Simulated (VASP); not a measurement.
Input of a VASP 6.6.1 run:

The input INCAR:

```
SYSTEM = Ru4N
PREC = Accurate
ENCUT = 600
EDIFF = 1E-6
ISMEAR = 0
SIGMA = 0.1
LREAL = .False.
LASPH = .True.
NELM = 200
ALGO = Normal
ISIF = 2
LWAVE = .False.
LCHARG = .False.
ISPIN = 2
MAGMOM = -1 1 1 -1 0
LORBIT = 11
LMAXMIX = 4
GGA = PE
NBANDS = 42
GGA_COMPAT = .False.
```

The input KPOINTS:

```
Automatic mesh
0
Gamma
  4 4 4
  0 0 0
```

POSCAR

```
Ru4N
1.0
    4.5863433646      0.0000000000      0.0000000000
    0.0000000000      4.5863464308      0.0000000000
    0.0000000000      0.0000000000      4.5863464308
Ru N
4 1
Direct
    0.5000000000      0.0000000000      0.0000000000
    0.0000000000      0.5000000000      0.0000000000
    0.0000000000      0.0000000000      0.5000000000
    0.0000000000      0.0000000000      0.0000000000
    0.5000000000      0.5000000000      0.5000000000
```

Potentials or basis: VASP PAW PBE potentials, release 64 (Ru_pv, N).

The run is started by

```console
$ cat potpaw_PBE.64/Ru_pv/POTCAR potpaw_PBE.64/N/POTCAR > POTCAR
$ mpirun -np 1 vasp_std > vasp.out
```

Task: Estimate the net moment.

Result: 1.22 μB per cell.

Task: Estimate the pressure.

Result: 0.0 GPa.

Task: Predict the site moments.

Result: Ru -0.49, +0.86, -0.06 (each value once); N +0.01 μB.

Stress tensor (GPa, compression positive):
```
0.13 0.00 0.00
0.00 0.01 0.00
0.00 0.00 0.01
```

Run time: the PBE single point behind this (5 atoms in its input) took 6.1 min on one MPI rank of virtual AMD Turin. The host was shared with other jobs.
